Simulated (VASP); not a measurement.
# Al4Cu2H in VASP: a series of runs

Runs on Al4Cu2H. Level: PBE. Tasks: single point.

Everything below comes from runs of VASP 6.6.1. Logs are shortened: lines on timing, memory, paths and dates and some standing lists are left out, and cuts for length are marked.

### Step 1. The cell of the first run

The cell holds a slab with vacuum, 7 atoms: a = 4.089 Å, b = 4.089 Å, c = 20.361 Å, α = 90.00°, β = 90.00°, γ = 60.00°.

### Step 2. Single point, PBE

The input, INCAR:

```
SYSTEM = Al4Cu2H
PREC = Accurate ; ENCUT = 520
EDIFF = 1E-7 ; ISMEAR = 0
SIGMA = 0.1 ; LREAL = .FALSE.
LASPH = .TRUE. ; NELM = 80
ALGO = Normal ; ISIF = 2
LWAVE = .FALSE. ; LCHARG = .TRUE.
LDIPOL = .TRUE. ; IDIPOL = 3
DIPOL = 0.5 0.5 0.341 ; GGA = PE
LELF = .TRUE. ; LVHAR = .TRUE.
LVACPOTAV = .TRUE. ; NBANDS = 26
```

The input, KPOINTS:

```
regular mesh
0
G
  9 9 1
  0 0 0
```

The input, POSCAR:

```
Al4Cu2H
1.0
    4.0889418899      0.0000000000      0.0000000000
    2.0442840433      3.5412354524      0.0000000000
    0.0000000000      0.0000000000     20.3610078836
Al Cu H
4 2 1
Direct
    0.6667174561      0.6667174561      0.1964539291
    0.3334044385      0.3334044385      0.2784404877
    0.0000542489      0.0000542489      0.3605162434
    0.6667259434      0.6667259434      0.4351949537
    0.0000609473      0.0000609473      0.2374472084
    0.3333908767      0.3333908767      0.4027831442
    1.2222814990      1.3333926101      0.4778897913
```

Potentials or basis: VASP PAW PBE potentials, release 64 (Al, Cu, H).

Command:

```bash
> cat potpaw_PBE.64/Al/POTCAR potpaw_PBE.64/Cu/POTCAR potpaw_PBE.64/H/POTCAR > POTCAR
> mpirun -np 1 vasp_std > vasp.out
```

OUTCAR:

```text
SYSTEM = Al4Cu2H
   PREC = Accurate
   ENCUT = 520
   EDIFF = 1E-7
   ISMEAR = 0
   LREAL = .FALSE.
   LASPH = .TRUE.
   NELM = 80
   ISIF = 2
   GGA = PE

 ion  position               nearest neighbor table
   1  0.667  0.667  0.196-   5 2.50   5 2.50   5 2.50   2 2.89   2 2.89   2 2.89
   2  0.333  0.333  0.278-   5 2.50   5 2.50   5 2.50   6 2.53   1 2.89   1 2.89   1 2.89   3 2.89
                             3 2.89   3 2.89
   3  0.000  0.000  0.361-   5 2.51   6 2.51   6 2.51   6 2.51   4 2.81   4 2.81   4 2.81   2 2.89
                             2 2.89   2 2.89
   4  0.667  0.667  0.435-   6 2.45   6 2.45   6 2.45   3 2.81   3 2.81   3 2.81
   5  0.000  0.000  0.237-   1 2.50   2 2.50   1 2.50   2 2.50   1 2.50   2 2.50   3 2.51
   6  0.333  0.333  0.403-   7 1.60   4 2.45   4 2.45   4 2.45   3 2.51   3 2.51   3 2.51   2 2.53

   7  0.222  0.333  0.478-   6 1.60

  LATTYP: Found a base centered orthorhombic cell.
 ALAT       =     4.0891287873
 B/A-ratio  =     1.7319452535
 C/A-ratio  =     4.9793021797

  Lattice vectors:

 A1 = (  -2.0442840433,  -3.5412354524,   0.0000000000)
 A2 = (   4.0889418899,   0.0000000000,   0.0000000000)
 A3 = (   0.0000000000,   0.0000000000,  20.3610078836)

Analysis of symmetry for initial positions (statically):
=====================================================================
 Subroutine PRICEL returns:
 Original cell was already a primitive cell.

 Routine SETGRP: Setting up the symmetry group for a
 base centered orthorhombic supercell.

 Subroutine GETGRP returns: Found  1 space group operations
 (whereof  1 operations were pure point group operations)
 out of a pool of  8 trial point group operations.

The static configuration has the point symmetry C_1 .

Analysis of symmetry for dynamics (positions and initial velocities):
=====================================================================
 Subroutine PRICEL returns:
 Original cell was already a primitive cell.

 Routine SETGRP: Setting up the symmetry group for a
 base centered orthorhombic supercell.

 Subroutine GETGRP returns: Found  1 space group operations
 (whereof  1 operations were pure point group operations)
 out of a pool of  8 trial point group operations.

The dynamic configuration has the point symmetry C_1 .

 Subroutine INISYM returns: Found  1 space group operations
 (whereof  1 operations are pure point group operations),
 and found     1 'primitive' translations

----------------------------------------------------------------------------------------
[... 108 lines left out ...]
   NFREE  =      0    steps in history (QN), initial steepest desc. (CG)
   ISIF   =      2    stress and relaxation
   ISYM   =      2    0-nonsym 1-usesym 2-fastsym
   POTIM  = 0.5000    time-step for ionic-motion
   TEBEG  =    0.0;   TEEND  =   0.0 temperature during run
   PSTRESS=    0.0 pullay stress
   NELECT =      35.0000    total number of electrons
   NUPDOWN=      -1.0000    fix difference up-down
   EMIN   =  10.00;   EMAX   =-10.00  energy-range for DOS
   EFERMI =   0.00;   METHOD = LEGACY
   ISMEAR =     0;   SIGMA  =   0.10  broadening in eV -4-tet -1-fermi 0-gaus
   EFERMI_NEDOS =   21; number of points for ismear=-14 and -15
   IALGO  =     38    algorithm
   IMIX   =      4    mixing-type and parameters
     AMIX     =   0.40;   BMIX     =  1.00
     AMIX_MAG =   1.60;   BMIX_MAG =  1.00
  volume/ion in A,a.u.               =      42.12       284.23
  Fermi-wavevector in a.u.,A,eV,Ry     =   0.804592  1.520459  8.807986  0.647369
  Thomas-Fermi vector in A             =   1.912678
   LORBIT       =      0    0 simple, 1 ext, 2 COOP (PROOUT), +10 PAW based schemes
   GGA     = PE    functional components
   LHFCALC =     F    Hartree Fock is set to
   AEXX    =    0.0000 exact exchange contribution
   IVDW    =     0    specifies the selected vdW correction
   LEPSILON=     F    determine dielectric tensor
   LRPA    =     F    only Hartree local field effects (RPA)
 non-spin polarized calculation
 Gauss-broadening in eV      SIGMA  =   0.10
  energy-cutoff  :      520.00
  volume of cell :      294.83
 maximum number of plane-waves:      7989
   NGX = 15   NGY = 15   NGZ = 75

 dipolmoment           0.000000      0.000000      0.025928 electrons x Angstroem

 number of electron      34.9999972 magnetization

 dipolmoment           0.000000      0.000000     -0.032304 electrons x Angstroem

 Free energy of the ion-electron system (eV)
  ---------------------------------------------------
  ext. energy  EPLUGINS =         0.00000000
  ---------------------------------------------------
  free energy    TOTEN  =       -24.62060179 eV

  energy without entropy =      -24.61395253  energy(sigma->0) =      -24.61727716

 E-fermi :  -0.0862     XC(G=0):  -4.3714

 val. band max:       -0.1008485348   @ k =  -0.1111  -0.2222   0.0000
 cond. band min:      -0.0835486427   @ k =   0.4444   0.0000   0.0000
 fundamental gap:      0.0172998921
 Fermi energy:        -0.0861706143

 k-point     1 :       0.0000    0.0000    0.0000
  band No.  band energies     occupation
      1     -10.0578      2.00000
      2      -8.5493      2.00000
      3      -6.0963      2.00000
      4      -5.3567      2.00000
      5      -4.9726      2.00000
      6      -4.9403      2.00000
[... 685 lines left out ...]
     25       4.1180      0.00000
     26       4.2122      0.00000

 [... further k-points ...]
[... 5 lines left out ...]
  --------------------------------------------------------------------------------------
  -------------------------------------------------------------------------------------
  Total       -0.3995315     -0.4064947     -0.9182874      0.4964043      0.1459215      0.1630200
  in kB       -2.1711836     -2.2090240     -4.9902720      2.6976219      0.7929846      0.8859038
  external PRESSURE =      -3.1234932 kB  Pullay stress =       0.0000000 kB

 VOLUME and BASIS-vectors are now :
 -----------------------------------------------------------------------------
  energy-cutoff  :      520.00
  volume of cell :      294.83
      direct lattice vectors                 reciprocal lattice vectors
     4.088941890  0.000000000  0.000000000     0.244562047 -0.141180754  0.000000000
     2.044284043  3.541235452  0.000000000     0.000000000  0.282387323  0.000000000
     0.000000000  0.000000000 20.361007884     0.000000000  0.000000000  0.049113482

 POSITION                                       TOTAL-FORCE (eV/Angst)
 -----------------------------------------------------------------------------------
      4.08913      2.36100      4.00000         0.001858      0.003314      0.555901
      2.04484      1.18066      5.66933        -0.062664      0.008200     -0.148259
      0.00033      0.00019      7.34047        -0.093263     -0.008410     -0.421137
      4.08918      2.36103      8.86101         0.307214     -0.136715     -0.322444
      0.00037      0.00022      4.83466        -0.038099     -0.005662     -0.254255
      2.04476      1.18062      8.20107         0.145898     -0.020498      0.546312
      1.59045      1.18062      9.73032        -0.260945      0.159771      0.043881
 -----------------------------------------------------------------------------------
    total drift:                                0.000139      0.000047     -0.002535

  FREE ENERGIE OF THE ION-ELECTRON SYSTEM (eV)
  ---------------------------------------------------
  free  energy   TOTEN  =       -24.6206017882 eV

  energy  without entropy=      -24.6139525309  energy(sigma->0) =      -24.61727716

 vacuum level on the upper side and lower side of the slab         3.480         3.884
```

stdout:

```text
POSCAR found type information on POSCAR AlCuH
 POSCAR found :  3 types and       7 ions
 scaLAPACK will be used
 LDA part: xc-table for (Slater+PW92), standard interpolation
 POSCAR, INCAR and KPOINTS ok, starting setup
 FFT: planning ... GRIDC
 FFT: planning ... GRID_SOFT
 FFT: planning ... GRID
 WAVECAR not read
 entering main loop
 -----------------------------------------------------------------------------
|                                                                             |
|           W    W    AA    RRRRR   N    N  II  N    N   GGGG   !!!           |
|           W    W   A  A   R    R  NN   N  II  NN   N  G    G  !!!           |
|           W    W  A    A  R    R  N N  N  II  N N  N  G       !!!           |
|           W WW W  AAAAAA  RRRRR   N  N N  II  N  N N  G  GGG   !            |
|           WW  WW  A    A  R   R   N   NN  II  N   NN  G    G                |
|           W    W  A    A  R    R  N    N  II  N    N   GGGG   !!!           |
|                                                                             |
|     Did not find any points to average over, which means that no vacuum     |
|     field-free region was found. Please increase the size of  your cell     |
|     in the dimension of the dipole correction to obtain accurate            |
|     workfunction values.                                                    |
|                                                                             |
 -----------------------------------------------------------------------------
```

Run time: 9 min. Hardware: 1 thread of Intel Xeon Platinum 8488C (Sapphire Rapids), shared host; peak memory 0.54 GiB.

Results:

* Free energy: -24.6206 eV
* Largest force: 0.566 eV/Å
* Band gap on the k mesh: zero (an odd number of electrons rules out a gap without spin polarisation)

Forces on the atoms (eV/Å):
```
Al   0.002  0.003  0.556
Al  -0.063  0.008 -0.148
Al  -0.093 -0.008 -0.421
Al   0.307 -0.137 -0.322
Cu  -0.038 -0.006 -0.254
Cu   0.146 -0.020  0.546
H   -0.261  0.160  0.044
```

Levels at points of the mesh, in eV from the Fermi level:
```csv
k point,band 15,band 16,band 17,band 18,band 19,band 20,band 21,band 22
"(0.00, 0.00, 0.00)",0.61,0.96,1.11,1.77,2.02,2.62,3.09,3.09
```

### Step 3. Single point, PBE

The input, INCAR:

```
PREC = Accurate
ENCUT = 520
EDIFF = 1E-6
ISMEAR = 0
SIGMA = 0.1
LREAL = F
LASPH = T
NELM = 60
ALGO = Fast
ISIF = 2
LWAVE = F
LCHARG = F
LDIPOL = T
IDIPOL = 3
DIPOL = 0.5 0.5 0.339
GGA = PE
NBANDS = 26
```

The input, KPOINTS:

```
regular mesh
0
Gamma
  9 9 1
```

Changes to POSCAR since step 2:

```diff
@@ -14,2 +14,2 @@
     0.3333908767      0.3333908767      0.4027831442
-    1.2222814990      1.3333926101      0.4778897913
+    0.7778370545      1.0000592768      0.4646955482
```

Potentials or basis: VASP PAW PBE potentials, release 64 (Al, Cu, H).

Command:

```bash
> cat potpaw_PBE.64/Al/POTCAR potpaw_PBE.64/Cu/POTCAR potpaw_PBE.64/H/POTCAR > POTCAR
> mpirun -np 1 vasp_std > vasp.out
```

It took 16 min on 1 thread of Oxide Virtual Turin-like, shared host; peak memory 0.52 GiB.

Results (log left out):

| Quantity | Value |
| --- | --- |
| Free energy | -24.1588 eV |
| Largest force | 0.865 eV/Å |
| Band gap on the k mesh | zero (an odd number of electrons rules out a gap without spin polarisation) |

Forces on the atoms (eV/Å):
```
Al  -0.061 -0.014  0.507
Al   0.034 -0.085 -0.210
Al   0.344  0.020 -0.181
Al  -0.015 -0.177 -0.122
Cu   0.139 -0.047 -0.308
Cu   0.304 -0.136  0.311
H   -0.746  0.438  0.003
```

Levels at points of the mesh, in eV from the Fermi level:
```csv
k point,band 14,band 15,band 16,band 17,band 18,band 19,band 20,band 21,band 22,band 23
"(0.00, 0.00, 0.00)",-1.99,0.50,1.19,1.35,1.67,2.26,2.50,3.25,3.39,3.46
```

The gap in the log of VASP goes by the Fermi energy; the results here count the filled bands.